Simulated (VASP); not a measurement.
Wanted: the native input for a VASP 6.6.1 run.

```yaml
Task: single point
Functional: PBEsol
Potentials_or_basis: VASP PAW PBE potentials, release 64 (Cu, Au)
Cutoff: 520 eV
k_mesh: 18 × 18 × 14
Occupations: gaussian, width 0.15 eV
Spin: no spin polarisation
Dipole_correction: no
Further_INCAR_settings: ALGO = Fast; EDIFF = 1e-06; NBANDS = 18
```

The structure of CuAu lies in POSCAR:

```
CuAu
1.0
    2.6880000000      0.0000000000      0.0000000000
    0.0000000000      2.6880000000      0.0000000000
    0.0000000000      0.0000000000      3.6700000000
Cu Au
1 1
Direct
    0.5000000000      0.5000000000      0.5000000000
    0.0000000000      0.0000000000      0.0000000000
```

This cell differs from its parent crystal: strain -0.0400 x Voigt [1, 1, 0, 0, 0, 0].

One way to write it, as run:

INCAR

```
SYSTEM = CuAu
ALGO = Fast
EDIFF = 1E-6
ENCUT = 520
GGA = PS
ISIF = 2
ISMEAR = 0
LASPH = .True.
LCHARG = .False.
LREAL = .False.
LWAVE = .False.
NBANDS = 18
NELM = 60
PREC = Accurate
SIGMA = 0.15
```

KPOINTS

```
k-points
0
Gamma
  18 18 14
  0 0 0
```

Potentials or basis: VASP PAW PBE potentials, release 64 (Cu, Au).

The run is started by

```bash
$ cat potpaw_PBE.64/Cu/POTCAR potpaw_PBE.64/Au/POTCAR > POTCAR
$ mpirun -np 1 vasp_std > vasp.out
```

It gave:

* Pressure: 15.1 GPa
* Band gap on the k mesh: zero (bands 11 and 12 overlap by 7.85 eV)

Caveat: the cell differs from its parent crystal (strain -0.0400 x Voigt [1, 1, 0, 0, 0, 0]); the cell stands under pressure; the PAW data sets were made with another functional, which shifts forces and pressure a little; spin-orbit coupling is left out, which moves the levels of the heavy elements.

Run time: 2.6 min on 1 thread of AMD EPYC 9R14 (Zen 4), with other jobs on the host, peak memory 0.28 GiB.
